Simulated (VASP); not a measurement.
# Si2W (I4/mmm) in VASP: a series of runs

Aim: see how the results for Si2W move with the level of theory and the settings. Levels: PBE, revPBE. Tasks: single point.

Program: VASP 6.6.1. These are calculated values, not measurements. Logs are shortened: lines on timing, memory, paths and dates and some standing lists are left out, and cuts for length are marked.

## 1. The cell of the first run

It takes space group I4/mmm (No. 139, tetragonal). The conventional cell has a = 3.219 Å, b = 3.219 Å, c = 7.843 Å, α = 90.00°, β = 90.00°, γ = 90.00°. Si (site symmetry 4mm) has 9 Si at 2.59 to 3.22 Å and 5 W at 2.62 Å within 3.4 Å. W (site symmetry 4/mmm) has 10 Si at 2.62 Å and 4 W at 3.22 Å within 3.5 Å.

## 2. Single point, PBE

File INCAR:

```
PREC = Accurate
ENCUT = 500
EDIFF = 1E-6
ISMEAR = 0
SIGMA = 0.05
LREAL = False
LASPH = True
NELM = 120
ALGO = Normal
ISIF = 2
LWAVE = False
LCHARG = False
GGA = PE
NBANDS = 18
GGA_COMPAT = False
```

File KPOINTS:

```
regular mesh
0
Gamma
  10 10 10
```

File POSCAR:

```
Si2W
1.0
   -1.6097471996      1.6097471996      3.9216820591
    1.6097471996     -1.6097471996      3.9216820591
    1.6097471996      1.6097471996     -3.9216820591
Si W
2 1
Direct
    0.3346434119      0.3346434119      0.0000000000
    0.6653565881      0.6653565881      0.0000000000
    0.0000000000      0.0000000000      0.0000000000
```

Potentials or basis: VASP PAW PBE potentials, release 64 (Si, W_sv).

Launch:

```sh
$ cat potpaw_PBE.64/Si/POTCAR potpaw_PBE.64/W_sv/POTCAR > POTCAR
$ mpirun -np 1 vasp_std > vasp.out
```

OUTCAR:

```text
PREC = Accurate
   ENCUT = 500
   EDIFF = 1E-6
   ISMEAR = 0
   LREAL = False
   LASPH = True
   NELM = 120
   ISIF = 2
   GGA = PE

 ion  position               nearest neighbor table
   1  0.335  0.335  0.000-   2 2.59   3 2.62   3 2.62   3 2.62   3 2.62   3 2.62   2 2.64   2 2.64
                             2 2.64   2 2.64
   2  0.665  0.665  0.000-   1 2.59   3 2.62   3 2.62   3 2.62   3 2.62   3 2.62   1 2.64   1 2.64
                             1 2.64   1 2.64
   3  0.000  0.000  0.000-   2 2.62   2 2.62   1 2.62   1 2.62   2 2.62   2 2.62   1 2.62   1 2.62
                             1 2.62   2 2.62

  LATTYP: Found a body centered tetragonal cell.
 ALAT       =     3.2194943992
 C/A-ratio  =     2.4362098969

  Lattice vectors:

 A1 = (  -1.6097471996,   1.6097471996,   3.9216820591)
 A2 = (   1.6097471996,  -1.6097471996,   3.9216820591)
 A3 = (   1.6097471996,   1.6097471996,  -3.9216820591)

Analysis of symmetry for initial positions (statically):
=====================================================================
 Subroutine PRICEL returns:
 Original cell was already a primitive cell.

 Routine SETGRP: Setting up the symmetry group for a
 body centered tetragonal supercell.

 Subroutine GETGRP returns: Found 16 space group operations
 (whereof 16 operations were pure point group operations)
 out of a pool of 16 trial point group operations.

The static configuration has the point symmetry D_4h.

Analysis of symmetry for dynamics (positions and initial velocities):
=====================================================================
 Subroutine PRICEL returns:
 Original cell was already a primitive cell.

 Routine SETGRP: Setting up the symmetry group for a
 body centered tetragonal supercell.

 Subroutine GETGRP returns: Found 16 space group operations
 (whereof 16 operations were pure point group operations)
 out of a pool of 16 trial point group operations.

The dynamic configuration has the point symmetry D_4h.

 Subroutine INISYM returns: Found 16 space group operations
 (whereof 16 operations are pure point group operations),
 and found     1 'primitive' translations

----------------------------------------------------------------------------------------

                                     Primitive cell

  volume of cell :      40.6488

  direct lattice vectors                    reciprocal lattice vectors
    -1.609747200  1.609747200  3.921682059     0.000000000  0.310607777  0.127496312
     1.609747200 -1.609747200  3.921682059     0.310607777  0.000000000  0.127496312
     1.609747200  1.609747200 -3.921682059     0.310607777  0.310607777  0.000000000

  length of vectors
     4.534552047  4.534552047  4.534552047     0.335756610  0.335756610  0.439265732

  position of ions in fractional coordinates (direct lattice)
     0.334643412  0.334643412  0.000000000
     0.665356588  0.665356588  0.000000000
     0.000000000  0.000000000  0.000000000

  ion indices of the primitive-cell ions
   primitive index   ion index
                 1           1
                 2           2
                 3           3

----------------------------------------------------------------------------------------

 KPOINTS: regular mesh

Automatic generation of k-mesh.
 Grid dimensions read from file:
 generate k-points for:   10   10   10

 Generating k-lattice:

  Cartesian coordinates                     Fractional coordinates (reciprocal lattice)
     0.000000000  0.031060778  0.012749631     0.100000000  0.000000000  0.000000000
     0.031060778  0.000000000  0.012749631     0.000000000  0.100000000  0.000000000
     0.031060778  0.031060778  0.000000000     0.000000000  0.000000000  0.100000000

  Length of vectors
     0.033575661  0.033575661  0.043926573

  Shift w.r.t. Gamma in fractional coordinates (k-lattice)
     0.000000000  0.000000000  0.000000000

 Subroutine IBZKPT returns following result:
 ===========================================

 Found    102 irreducible k-points:

 Following reciprocal coordinates:
            Coordinates               Weight
  0.000000  0.000000  0.000000      1.000000
  0.100000  0.000000  0.000000      8.000000
  0.200000  0.000000  0.000000      8.000000
  0.300000  0.000000 -0.000000      8.000000
  0.400000  0.000000  0.000000      8.000000
  0.500000  0.000000  0.000000      4.000000
[... 16 lines left out ...]
  0.300000  0.300000 -0.000000      8.000000
  0.400000  0.300000 -0.000000     16.000000
 [... further k-points ...]
   k-points           NKPTS =    102   k-points in BZ     NKDIM =    102   number of bands    NBANDS=     18
   number of dos      NEDOS =    301   number of ions     NIONS =      3
   total plane-waves  NPLWV =  46656
   dimension x,y,z NGX =    36 NGY =   36 NGZ =   36
   dimension x,y,z NGXF=    72 NGYF=   72 NGZF=   72
   ions per type =               2   1
   NGX,Y,Z   is equivalent  to a cutoff of  13.20, 13.20, 13.20 a.u.
   NGXF,Y,Z  is equivalent  to a cutoff of  26.40, 26.40, 26.40 a.u.
 SYSTEM =  unknown system
   PREC   = accura    normal or accurate (medium, high low for compatibility)
   ISTART =      0    job   : 0-new  1-cont  2-samecut
   ICHARG =      2    charge: 1-file 2-atom 10-const
   ISPIN  =      1    spin polarized calculation?
   LNONCOLLINEAR =      F non collinear calculations
   LSORBIT =      F    spin-orbit coupling
   LASPH  =      T    aspherical Exc in radial PAW
   ENCUT  =  500.0 eV  36.75 Ry    6.06 a.u.   8.27  8.27  8.27*2*pi/ulx,y,z
   NELM   =    120;   NELMIN=  2; NELMDL= -5     # of ELM steps
   EDIFF  = 0.1E-05   stopping-criterion for ELM
   LREAL  =      F    real-space projection
   EDIFFG = 0.1E-04   stopping-criterion for IOM
   NSW    =      0    number of steps for IOM
   IBRION =     -1    ionic relax: 0-MD 1-quasi-New 2-CG
   NFREE  =      0    steps in history (QN), initial steepest desc. (CG)
   ISIF   =      2    stress and relaxation
   ISYM   =      2    0-nonsym 1-usesym 2-fastsym
   POTIM  = 0.5000    time-step for ionic-motion
   TEBEG  =    0.0;   TEEND  =   0.0 temperature during run
   PSTRESS=    0.0 pullay stress
   NELECT =      22.0000    total number of electrons
   NUPDOWN=      -1.0000    fix difference up-down
   EMIN   =  10.00;   EMAX   =-10.00  energy-range for DOS
   EFERMI =   0.00;   METHOD = LEGACY
   ISMEAR =     0;   SIGMA  =   0.05  broadening in eV -4-tet -1-fermi 0-gaus
   EFERMI_NEDOS =   21; number of points for ismear=-14 and -15
   IALGO  =     38    algorithm
   IMIX   =      4    mixing-type and parameters
     AMIX     =   0.40;   BMIX     =  1.00
     AMIX_MAG =   1.60;   BMIX_MAG =  1.00
  volume/ion in A,a.u.               =      13.55        91.44
  Fermi-wavevector in a.u.,A,eV,Ry     =   1.334135  2.521150 24.217234  1.779917
  Thomas-Fermi vector in A             =   2.462940
   LORBIT       =      0    0 simple, 1 ext, 2 COOP (PROOUT), +10 PAW based schemes
   GGA     = PE    functional components
   LHFCALC =     F    Hartree Fock is set to
   AEXX    =    0.0000 exact exchange contribution
   IVDW    =     0    specifies the selected vdW correction
   LEPSILON=     F    determine dielectric tensor
   LRPA    =     F    only Hartree local field effects (RPA)
 non-spin polarized calculation
 Gauss-broadening in eV      SIGMA  =   0.05
  energy-cutoff  :      500.00
  volume of cell :       40.65
 maximum number of plane-waves:      1054
 NGX is ok and might be reduce to    36

 number of electron      21.9999999 magnetization

 Free energy of the ion-electron system (eV)
  ---------------------------------------------------
  ext. energy  EPLUGINS =         0.00000000
  ---------------------------------------------------
  free energy    TOTEN  =       -24.80911921 eV

  energy without entropy =      -24.80842666  energy(sigma->0) =      -24.80877294

 E-fermi :  11.8835     XC(G=0): -12.5032

 val. band max:       11.8780793411   @ k =  -0.2000  -0.3000   0.2000
 cond. band min:      11.8948226258   @ k =   0.5000   0.5000   0.3000
 fundamental gap:      0.0167432848
 Fermi energy:        11.8834530524

 k-point     1 :       0.0000    0.0000    0.0000
  band No.  band energies     occupation
      1     -61.9702      2.00000
      2     -26.2304      2.00000
      3     -26.2072      2.00000
      4     -26.2072      2.00000
      5      -2.1508      2.00000
      6       5.0678      2.00000
[... 10 lines left out ...]
     17      17.5464      0.00000
     18      17.5464      0.00000

 k-point     2 :       0.1000    0.0000    0.0000
  band No.  band energies     occupation
      1     -61.9695      2.00000
      2     -26.2290      2.00000
      3     -26.2277      2.00000
      4     -26.2054      2.00000
      5      -1.9611      2.00000
      6       5.0763      2.00000
[... 10 lines left out ...]
     17      17.5824      0.00000
     18      18.1934      0.00000

 k-point     3 :       0.2000    0.0000    0.0000
  band No.  band energies     occupation
      1     -61.9677      2.00000
      2     -26.2815      2.00000
      3     -26.2248      2.00000
      4     -26.2005      2.00000
      5      -1.4053      2.00000
      6       4.9797      2.00000
[... 10 lines left out ...]
     17      18.2200      0.00000
     18      19.6198      0.00000

 k-point     4 :       0.3000    0.0000   -0.0000
  band No.  band energies     occupation
      1     -61.9654      2.00000
      2     -26.3470      2.00000
      3     -26.2198      2.00000
      4     -26.1944      2.00000
      5      -0.5225      2.00000
      6       4.3892      2.00000
[... 10 lines left out ...]
     17      19.1162      0.00000
     18      20.6502      0.00000

 k-point     5 :       0.4000    0.0000    0.0000
  band No.  band energies     occupation
      1     -61.9636      2.00000
      2     -26.3995      2.00000
      3     -26.2157      2.00000
      4     -26.1895      2.00000
      5       0.6231      2.00000
      6       3.2725      2.00000
[... 10 lines left out ...]
     17      18.7461      0.00000
     18      19.3927      0.00000

 k-point     6 :       0.5000    0.0000    0.0000
  band No.  band energies     occupation
      1     -61.9628      2.00000
      2     -26.4194      2.00000
      3     -26.2142      2.00000
      4     -26.1876      2.00000
      5       1.8479      2.00000
      6       2.0326      2.00000
[... 10 lines left out ...]
     17      18.2998      0.00000
     18      18.5546      0.00000

 k-point     7 :       0.1000    0.1000    0.0000
  band No.  band energies     occupation
      1     -61.9688      2.00000
      2     -26.2286      2.00000
      3     -26.2264      2.00000
      4     -26.2248      2.00000
      5      -1.7190      2.00000
      6       4.8382      2.00000
[... 10 lines left out ...]
     17      18.1982      0.00000
     18      18.2090      0.00000

 k-point     8 :       0.2000    0.1000   -0.0000
  band No.  band energies     occupation
      1     -61.9670      2.00000
      2     -26.2794      2.00000
      3     -26.2244      2.00000
      4     -26.2206      2.00000
      5      -1.1223      2.00000
      6       4.6045      2.00000
[... 10 lines left out ...]
     17      18.1508      0.00000
     18      19.7197      0.00000
[... 229 lines left out ...]
     17      19.1679      0.00000
     18      20.3442      0.00000

 k-point    20 :      -0.4000    0.2000    0.0000
  band No.  band energies     occupation
      1     -61.9611      2.00000
      2     -26.3893      2.00000
      3     -26.2602      2.00000
      4     -26.2072      2.00000
      5       0.8281      2.00000
      6       3.9930      2.00000
[... 10 lines left out ...]
     17      18.4862      0.00000
     18      19.7284      0.00000

 k-point    21 :      -0.3000    0.2000    0.0000
  band No.  band energies     occupation
      1     -61.9629      2.00000
      2     -26.3378      2.00000
      3     -26.2659      2.00000
      4     -26.2110      2.00000
      5      -0.1755      2.00000
      6       5.3080      2.00000
[... 10 lines left out ...]
     17      17.4828      0.00000
     18      19.3003      0.00000

 k-point    22 :      -0.2000    0.2000    0.0000
  band No.  band energies     occupation
      1     -61.9651      2.00000
      2     -26.2763      2.00000
      3     -26.2701      2.00000
      4     -26.2167      2.00000
      5      -0.9144      2.00000
      6       5.9708      2.00000
[... 10 lines left out ...]
     17      18.6288      0.00000
     18      19.2458      0.00000

 k-point    23 :       0.3000    0.3000   -0.0000
  band No.  band energies     occupation
      1     -61.9606      2.00000
      2     -26.3320      2.00000
      3     -26.3273      2.00000
      4     -26.2086      2.00000
      5       1.2090      2.00000
      6       3.6986      2.00000
[... 10 lines left out ...]
     17      18.5957      0.00000
     18      20.2497      0.00000

 k-point    24 :       0.4000    0.3000   -0.0000
  band No.  band energies     occupation
      1     -61.9588      2.00000
      2     -26.3804      2.00000
      3     -26.3229      2.00000
      4     -26.2029      2.00000
      5       2.1480      2.00000
      6       3.2271      2.00000
[... 10 lines left out ...]
     17      19.1324      0.00000
     18      20.8188      0.00000

 [... further k-points ...]

------------------------ aborting loop because EDIFF is reached ----------------------------------------

  FORCE on cell =-STRESS in cart. coord.  units (eV):
  Direction    XX          YY          ZZ          XY          YZ          ZX
  --------------------------------------------------------------------------------------
  -------------------------------------------------------------------------------------
  Total        0.5470966      0.5470966      0.5240203      0.0000000     -0.0000000      0.0000000
  in kB       21.5638779     21.5638779     20.6543224      0.0000000     -0.0000000      0.0000000
  external PRESSURE =      21.2606928 kB  Pullay stress =       0.0000000 kB

 VOLUME and BASIS-vectors are now :
 -----------------------------------------------------------------------------
  energy-cutoff  :      500.00
  volume of cell :       40.65
      direct lattice vectors                 reciprocal lattice vectors
    -1.609747200  1.609747200  3.921682059     0.000000000  0.310607777  0.127496312
     1.609747200 -1.609747200  3.921682059     0.310607777  0.000000000  0.127496312
     1.609747200  1.609747200 -3.921682059     0.310607777  0.310607777  0.000000000

 POSITION                                       TOTAL-FORCE (eV/Angst)
 -----------------------------------------------------------------------------------
      0.00000      0.00000      2.62473        -0.000000     -0.000000     -0.003513
      0.00000      0.00000      5.21863         0.000000      0.000000      0.003513
      0.00000      0.00000      0.00000         0.000000      0.000000     -0.000000
 -----------------------------------------------------------------------------------
    total drift:                                0.000000     -0.000000      0.000000

  FREE ENERGIE OF THE ION-ELECTRON SYSTEM (eV)
  ---------------------------------------------------
  free  energy   TOTEN  =       -24.8091192112 eV

  energy  without entropy=      -24.8084266606  energy(sigma->0) =      -24.80877294
```

Wall time 47 s (1 thread of Intel Xeon 8481C, shared host); peak memory 0.24 GiB.

What came out:

| Item | Value |
| --- | --- |
| Free energy | -24.8091 eV |
| Pressure | 2.1 GPa |
| Largest force | 0.004 eV/Å |
| Band gap on the k mesh | zero (bands 11 and 12 overlap by 1.30 eV) |

Forces on the atoms (eV/Å):
```
Si   0.000  0.000 -0.004
Si   0.000  0.000  0.004
W    0.000  0.000  0.000
```

Caveat: spin-orbit coupling is left out, which moves the levels of the heavy elements.

(Continued in part 2 of 2.)

The gap in the log of VASP goes by the Fermi energy; the results here count the filled bands.